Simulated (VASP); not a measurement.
# TaAs in VASP: relaxation of cell and atoms with PBE

Aim: the relaxation of cell and atoms of TaAs with PBE.

Everything below comes from runs of VASP 6.6.1. Logs are shortened: lines on timing, memory, paths and dates and some standing lists are left out, and cuts for length are marked.

## 1. The cell of the first run

The cell holds a disordered packing, 12 atoms: a = 5.889 Å, b = 6.810 Å, c = 6.401 Å, α = 110.16°, β = 105.85°, γ = 98.35°.

## 2. Relaxation of cell and atoms, PBE

INCAR

```
PREC     = Accurate       # precision mode
ENCUT    = 600            # plane-wave cutoff, eV
EDIFF    = 1E-7           # SCF threshold, eV
ISMEAR   = 0              # smearing method
SIGMA    = 0.1            # smearing width, eV
LREAL    = F              # projectors in reciprocal space
LASPH    = T              # aspherical terms in the spheres
NELM     = 60             # most SCF steps
ALGO     = Fast           # electronic algorithm
ISIF     = 3              # what is computed and relaxed
LWAVE    = F              # write WAVECAR
LCHARG   = F              # write CHGCAR
GGA      = PE             # functional
IBRION   = 2              # ionic algorithm
NSW      = 45             # ionic steps
EDIFFG   = -0.04          # ionic threshold
ISYM     = 0
```

KPOINTS

```
Automatic mesh
0
Gamma
  4 4 4
```

POSCAR

```
TaAs
1.0
    5.8013907965     -0.5287871278     -0.8654540827
   -0.5717987512      6.6818881178     -1.1850631268
   -0.9604162567     -1.2292310607      6.2077194605
Ta As
6 6
Direct
    0.9157790366      0.0247393063      0.6315358585
    0.6322511091      0.6836636015      0.0918908400
    0.4215905262      0.0045194731      0.8485952345
    0.4862053237      0.0568241165      0.3481023451
    0.9891570608      0.0858868130      0.1630576833
    0.1177898640      0.6809553609      0.9133928623
    0.8205939902      0.3309694941      0.9512473708
    0.3049060206      0.3133353722      0.6744255968
    0.3949675020      0.3612610423      0.1897309370
    0.1141045771      0.7924714177      0.3570321118
    0.8783576876      0.3745955720      0.4739130213
    0.6899692537      0.7439742117      0.7326472821
```

Potentials or basis: VASP PAW PBE potentials, release 64 (Ta_pv, As).

Launch:

```sh
> cat potpaw_PBE.64/Ta_pv/POTCAR potpaw_PBE.64/As/POTCAR > POTCAR
> mpirun -np 1 vasp_std > vasp.out
```

OUTCAR:

```text
PREC = Accurate
   ENCUT = 600
   EDIFF = 1E-7
   ISMEAR = 0
   LREAL = F
   LASPH = T
   NELM = 60
   ISIF = 3
   GGA = PE
   IBRION = 2
   NSW = 45
   EDIFFG = -0.04
   ISYM = 0

 ion  position               nearest neighbor table
   1  0.916  0.025  0.632-  12 2.54  10 2.59   7 2.62   8 2.68   4 2.77  11 2.90   3 2.97   5 3.18
                             2 3.21   5 3.30   3 3.56   6 3.56
   2  0.632  0.684  0.092-  12 2.57  10 2.72   7 2.76   9 2.77   8 2.89   4 2.90   6 2.93   5 3.01
                             1 3.21   3 3.29   6 3.36
   3  0.422  0.005  0.849-  12 2.60   9 2.71   7 2.74   8 2.78   6 2.85  10 2.87   1 2.97   4 3.00
                             5 3.25   2 3.29   4 3.46   1 3.56
   4  0.486  0.057  0.348-  11 2.65  10 2.65   9 2.66   1 2.77   8 2.79   2 2.90   5 2.91   3 3.00
                             6 3.03   3 3.46   5 3.48
   5  0.989  0.086  0.163-  11 2.58   7 2.63   9 2.74  10 2.78  12 2.80   4 2.91   8 2.99   6 2.99
                             2 3.01   1 3.18   3 3.25   1 3.30   4 3.48
   6  0.118  0.681  0.913-  12 2.63  11 2.68  10 2.68   3 2.85   7 2.87   2 2.93   8 2.98   5 2.99
                             4 3.03   2 3.36   1 3.56
   7  0.821  0.331  0.951-   1 2.62   5 2.63   3 2.74   2 2.76   6 2.87
   8  0.305  0.313  0.674-  11 2.65   1 2.68   3 2.78   4 2.79   2 2.89   6 2.98   5 2.99
   9  0.395  0.361  0.190-   4 2.66   3 2.71   5 2.74   2 2.77  11 2.90
  10  0.114  0.792  0.357-   1 2.59   4 2.65   6 2.68   2 2.72   5 2.78   3 2.87
  11  0.878  0.375  0.474-   5 2.58   4 2.65   8 2.65   6 2.68   9 2.90   1 2.90
  12  0.690  0.744  0.733-   1 2.54   2 2.57   3 2.60   6 2.63   5 2.80

IMPORTANT INFORMATION: All symmetrisations will be switched off!
NOSYMM: (Re-)initialisation of all symmetry stuff for point group C_1.

----------------------------------------------------------------------------------------

                                     Primitive cell

  volume of cell :     223.5455

  direct lattice vectors                    reciprocal lattice vectors
     5.801390796 -0.528787128 -0.865454083     0.179035454  0.020969870  0.031851532
    -0.571798751  6.681888118 -1.185063127     0.019443045  0.157382770  0.034172486
    -0.960416257 -1.229231061  6.207719460     0.028672075  0.032968142  0.172053940

  length of vectors
     5.889377027  6.810209780  6.400717873     0.183051767  0.162219380  0.177514914

  position of ions in fractional coordinates (direct lattice)
     0.915779037  0.024739306  0.631535859
     0.632251109  0.683663602  0.091890840
     0.421590526  0.004519473  0.848595235
     0.486205324  0.056824117  0.348102345
     0.989157061  0.085886813  0.163057683
     0.117789864  0.680955361  0.913392862
     0.820593990  0.330969494  0.951247371
     0.304906021  0.313335372  0.674425597
     0.394967502  0.361261042  0.189730937
     0.114104577  0.792471418  0.357032112
     0.878357688  0.374595572  0.473913021
     0.689969254  0.743974212  0.732647282

  ion indices of the primitive-cell ions
   primitive index   ion index
                 1           1
                 2           2
                 3           3
                 4           4
                 5           5
                 6           6
                 7           7
                 8           8
                 9           9
                10          10
                11          11
                12          12

----------------------------------------------------------------------------------------

 KPOINTS: Automatic mesh

Automatic generation of k-mesh.
 Grid dimensions read from file:
 generate k-points for:    4    4    4

 Generating k-lattice:

  Cartesian coordinates                     Fractional coordinates (reciprocal lattice)
     0.044758864  0.005242468  0.007962883     0.250000000 -0.000000000  0.000000000
     0.004860761  0.039345693  0.008543121    -0.000000000  0.250000000 -0.000000000
     0.007168019  0.008242036  0.043013485     0.000000000 -0.000000000  0.250000000

  Length of vectors
     0.045762942  0.040554845  0.044378728

  Shift w.r.t. Gamma in fractional coordinates (k-lattice)
     0.000000000  0.000000000  0.000000000

 Subroutine IBZKPT returns following result:
 ===========================================

 Found     36 irreducible k-points:

 Following reciprocal coordinates:
            Coordinates               Weight
  0.000000  0.000000  0.000000      1.000000
  0.250000  0.000000  0.000000      2.000000
  0.500000  0.000000  0.000000      1.000000
  0.000000  0.250000  0.000000      2.000000
  0.250000  0.250000  0.000000      2.000000
  0.500000  0.250000  0.000000      2.000000
[... 16 lines left out ...]
  0.000000 -0.250000  0.250000      2.000000
  0.250000 -0.250000  0.250000      2.000000
 [... further k-points ...]
   k-points           NKPTS =     36   k-points in BZ     NKDIM =     36   number of bands    NBANDS=     57
   number of dos      NEDOS =    301   number of ions     NIONS =     12
   total plane-waves  NPLWV = 139968
   dimension x,y,z NGX =    48 NGY =   54 NGZ =   54
   dimension x,y,z NGXF=    96 NGYF=  108 NGZF=  108
   ions per type =               6   6
   NGX,Y,Z   is equivalent  to a cutoff of  13.55, 13.18, 14.03 a.u.
   NGXF,Y,Z  is equivalent  to a cutoff of  27.10, 26.36, 28.05 a.u.
 SYSTEM =  unknown system
   PREC   = accura    normal or accurate (medium, high low for compatibility)
   ISTART =      0    job   : 0-new  1-cont  2-samecut
   ICHARG =      2    charge: 1-file 2-atom 10-const
   ISPIN  =      1    spin polarized calculation?
   LNONCOLLINEAR =      F non collinear calculations
   LSORBIT =      F    spin-orbit coupling
   LASPH  =      T    aspherical Exc in radial PAW
   ENCUT  =  600.0 eV  44.10 Ry    6.64 a.u.  11.76 13.60 12.78*2*pi/ulx,y,z
   NELM   =     60;   NELMIN=  2; NELMDL= -5     # of ELM steps
   EDIFF  = 0.1E-06   stopping-criterion for ELM
   LREAL  =      F    real-space projection
   EDIFFG = -.4E-01   stopping-criterion for IOM
   NSW    =     45    number of steps for IOM
   IBRION =      2    ionic relax: 0-MD 1-quasi-New 2-CG
   NFREE  =      1    steps in history (QN), initial steepest desc. (CG)
   ISIF   =      3    stress and relaxation
   ISYM   =      0    0-nonsym 1-usesym 2-fastsym
   POTIM  = 0.5000    time-step for ionic-motion
   TEBEG  =    0.0;   TEEND  =   0.0 temperature during run
   PSTRESS=    0.0 pullay stress
   NELECT =      96.0000    total number of electrons
   NUPDOWN=      -1.0000    fix difference up-down
   EMIN   =  10.00;   EMAX   =-10.00  energy-range for DOS
   EFERMI =   0.00;   METHOD = LEGACY
   ISMEAR =     0;   SIGMA  =   0.10  broadening in eV -4-tet -1-fermi 0-gaus
   EFERMI_NEDOS =   21; number of points for ismear=-14 and -15
   IALGO  =     68    algorithm
   IMIX   =      4    mixing-type and parameters
     AMIX     =   0.40;   BMIX     =  1.00
     AMIX_MAG =   1.60;   BMIX_MAG =  1.00
  volume/ion in A,a.u.               =      18.63       125.71
  Fermi-wavevector in a.u.,A,eV,Ry     =   1.235122  2.334043 20.756053  1.525527
  Thomas-Fermi vector in A             =   2.369785
   LORBIT       =      0    0 simple, 1 ext, 2 COOP (PROOUT), +10 PAW based schemes
   GGA     = PE    functional components
   LHFCALC =     F    Hartree Fock is set to
   AEXX    =    0.0000 exact exchange contribution
   IVDW    =     0    specifies the selected vdW correction
   LEPSILON=     F    determine dielectric tensor
   LRPA    =     F    only Hartree local field effects (RPA)
 conjugate gradient relaxation of ions
 non-spin polarized calculation
 RMM-DIIS sequential band-by-band and
 Gauss-broadening in eV      SIGMA  =   0.10
  energy-cutoff  :      600.00
  volume of cell :      223.55
 maximum number of plane-waves:      7472
   NGX = 23   NGY = 27   NGZ = 25

--------------------------------------- Ionic step        1  -------------------------------------------

 number of electron      96.0000003 magnetization

 Free energy of the ion-electron system (eV)
  ---------------------------------------------------
  ext. energy  EPLUGINS =         0.00000000
  ---------------------------------------------------
  free energy    TOTEN  =      -100.43088932 eV

  energy without entropy =     -100.40399143  energy(sigma->0) =     -100.41744038

------------------------ aborting loop because EDIFF is reached ----------------------------------------

  FORCE on cell =-STRESS in cart. coord.  units (eV):
  Direction    XX          YY          ZZ          XY          YZ          ZX
  --------------------------------------------------------------------------------------
  -------------------------------------------------------------------------------------
  Total        1.6471038      2.3119744     -0.5760086     -0.8806604      0.3408057      0.1680365
  in kB       11.8049894     16.5701965     -4.1283226     -6.3117986      2.4425954      1.2043377
  external PRESSURE =       8.0822878 kB  Pullay stress =       0.0000000 kB
[... 119 lines left out ...]
  FREE ENERGIE OF THE ION-ELECTRON SYSTEM (eV)
  ---------------------------------------------------
  free  energy   TOTEN  =      -100.4526374881 eV

  energy  without entropy=     -100.4244286267  energy(sigma->0) =     -100.43853306

[... ionic steps 4 to 9 ...]

--------------------------------------- Ionic step       10  -------------------------------------------

 number of electron      96.0000001 magnetization

------------------------ aborting loop because EDIFF is reached ----------------------------------------

  FORCE on cell =-STRESS in cart. coord.  units (eV):
  Direction    XX          YY          ZZ          XY          YZ          ZX
  --------------------------------------------------------------------------------------
  -------------------------------------------------------------------------------------
  Total       -0.4583165     -0.4585721     -0.3581694     -0.0151827     -0.0444877      0.0821949
  in kB       -3.2764461     -3.2782733     -2.5605074     -0.1085394     -0.3180368      0.5876011
  external PRESSURE =      -3.0384089 kB  Pullay stress =       0.0000000 kB
[... 77 lines left out ...]
  energy  without entropy=     -100.4488783499  energy(sigma->0) =     -100.46369611

--------------------------------------- Ionic step       12  -------------------------------------------

 number of electron      96.0000001 magnetization

 Free energy of the ion-electron system (eV)
  ---------------------------------------------------
  ext. energy  EPLUGINS =         0.00000000
  ---------------------------------------------------
  free energy    TOTEN  =      -100.47953604 eV

  energy without entropy =     -100.45005360  energy(sigma->0) =     -100.46479482

 E-fermi :   6.2735     XC(G=0): -11.5439

 val. band max:        6.2713000399   @ k =  -0.2500   0.2500   0.0000
 cond. band min:       6.2924442939   @ k =   0.5000   0.5000   0.0000
 fundamental gap:      0.0211442539
 Fermi energy:         6.2734811961

 k-point     1 :       0.0000    0.0000    0.0000
  band No.  band energies     occupation
      1     -28.7498      2.00000
      2     -28.7064      2.00000
      3     -28.6802      2.00000
      4     -28.6633      2.00000
      5     -28.5951      2.00000
      6     -28.5646      2.00000
[... 1429 lines left out ...]
     56       8.0841      0.00000
     57       8.3476      0.00000

 [... further k-points ...]

------------------------ aborting loop because EDIFF is reached ----------------------------------------

  FORCE on cell =-STRESS in cart. coord.  units (eV):
  Direction    XX          YY          ZZ          XY          YZ          ZX
  --------------------------------------------------------------------------------------
  -------------------------------------------------------------------------------------
  Total       -0.1473975     -0.0561759     -0.0541020     -0.0214089      0.0381079      0.0257758
  in kB       -1.0555926     -0.4023053     -0.3874536     -0.1533207      0.2729114      0.1845940
  external PRESSURE =      -0.6151172 kB  Pullay stress =       0.0000000 kB
[... 27 lines left out ...]
  FREE ENERGIE OF THE ION-ELECTRON SYSTEM (eV)
  ---------------------------------------------------
  free  energy   TOTEN  =      -100.4795360370 eV

  energy  without entropy=     -100.4500536009  energy(sigma->0) =     -100.46479482

 reached required accuracy - stopping structural energy minimisation
```

Wall time 2.3 h (1 thread of Oxide Virtual Turin-like, shared host); peak memory 0.64 GiB.

What came out:

```yaml
Free_energy: -100.4795 eV
Relaxed_volume: 18.64 Å³/atom
Relaxed_cell: a = 5.897 Å, b = 6.895 Å, c = 6.297 Å, α = 109.85°, β = 105.13°, γ = 99.08°
Space_group_after_relaxing_to_0.1_Å: P1 (No. 1)
Energy_gained_by_relaxing: 4.1 meV/atom
Ionic_steps: 12
Pressure_after_relaxing: -0.1 GPa
Largest_force_after_relaxing: 0.032 eV/Å
Band_gap_on_the_k_mesh: zero (bands 48 and 49 overlap by 0.47 eV)
```

Forces in eV/Å, atoms in the order of the input:
```
Ta  -0.003 -0.003  0.010
Ta   0.011  0.006  0.016
Ta  -0.013 -0.013 -0.009
Ta  -0.015  0.009 -0.002
Ta  -0.010  0.009  0.003
Ta   0.007 -0.002 -0.028
As  -0.004  0.017  0.027
As   0.015  0.021  0.019
As   0.023  0.007  0.002
As  -0.001 -0.023 -0.004
As   0.001 -0.024 -0.008
As  -0.011 -0.003 -0.025
```

Step by step:
| step | energy change (eV) | largest force (eV/Å) | pressure (GPa) | volume (Å³) |
| --- | --- | --- | --- | --- |
| 1 | 0.0000 | 0.2685 | 0.81 | 223.55 |
| 2 | -0.0190 | 0.1321 | -1.59 | 226.59 |
| 3 | -0.0217 | 0.1439 | -0.98 | 225.78 |
| 4 | -0.0391 | 0.1537 | 0.05 | 223.88 |
| 5 | -0.0392 | 0.1602 | 0.12 | 223.77 |
| 6 | -0.0435 | 0.0915 | 0.01 | 223.81 |
| 7 | -0.0445 | 0.1173 | -0.06 | 223.84 |
| 8 | -0.0465 | 0.0577 | 0.09 | 223.61 |
| 9 | -0.0468 | 0.0637 | 0.17 | 223.48 |
| 10 | -0.0475 | 0.0487 | -0.30 | 224.12 |
| 11 | -0.0476 | 0.0494 | -0.19 | 223.96 |
| 12 | -0.0486 | 0.0321 | -0.06 | 223.72 |

Final structure:
```
Ta As
1.0
     5.81180   -0.56458   -0.82209
    -0.60923    6.77113   -1.15073
    -0.92290   -1.22271    6.10755
Ta As
6 6
Direct
  0.91448 0.02533 0.62872
  0.63144 0.67903 0.08917
  0.42279 0.00710 0.84605
  0.48893 0.05465 0.34546
  0.98982 0.08331 0.15874
  0.11573 0.67793 0.91474
  0.82054 0.33415 0.95559
  0.30615 0.31794 0.67986
  0.39331 0.36296 0.19436
  0.11678 0.79386 0.36187
  0.87700 0.37321 0.47279
  0.68872 0.74372 0.72822
```

Caveat: spin-orbit coupling is left out, which moves the levels of the heavy elements.

The gap in the log of VASP goes by the Fermi energy; the results here count the filled bands.